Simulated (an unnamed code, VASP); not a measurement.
CaSe: VASP beside the unnamed code

```xyz
2
Lattice="0.0000 2.9675 2.9675 2.9675 0.0000 2.9675 2.9675 2.9675 0.0000" Properties=species:S:1:pos:R:3 pbc="T T T"
Ca    0.0000    0.0000    0.0000
Se    2.9675    2.9675    2.9675
```

Alike in both runs: task single point; functional PBE-based screened hybrid with a share of 0.2 of exact exchange and HFSCREEN = 0.5; k mesh 4 × 4 × 4; no spin polarisation.

|  | VASP | unnamed code |
| --- | --- | --- |
| version | VASP 6.6.1 | unnamed code |
| potentials or method | VASP PAW PBE potentials, release 64 (Ca_sv, Se) | plane waves |
| plane-wave cutoff (eV) | 520 | 420 |
| occupations | gaussian, width 0.01 eV | fixed |
| valence electrons in the cell | 16 | 26 |

VASP gave:

- gap on the k mesh at the Fermi level (eV): 2.43
- pressure (GPa): 0.6

Q: Estimate the unnamed code's values.

A: gap on the k mesh at the Fermi level (eV): 2.43; pressure (GPa): 0.5.

VASP's potentials were made for PBE, not for PBE-based screened hybrid. VASP's potentials hold 16 valence electrons a cell and the unnamed code's 26, so a difference there can come from the potentials and not from the codes. The unnamed code's warnings: stress exchange threshold loose, stress scf threshold loose.

The k mesh is coarse, so the values compare programs but aren't converged.

Time and hardware:

|  | VASP | unnamed code |
| --- | --- | --- |
| wall time | not given | 11 s |
| run on | 1 core | 4 threads |
| processor | Intel Xeon Platinum 8488C (Sapphire Rapids) | Arm Neoverse N1 |
| launch command | `mpirun -np 1 vasp_std > vasp.out` | `dft run input.yaml --threads 4 --pin off --max-ram 3686MiB --backend cpu --events-out ev --progress --plain --runs-dir out` |

Each time is that of a single run on a shared host, so it is rough. A time includes anything else that the run computed. The unnamed code was a development build. These times show the scale of the cost.
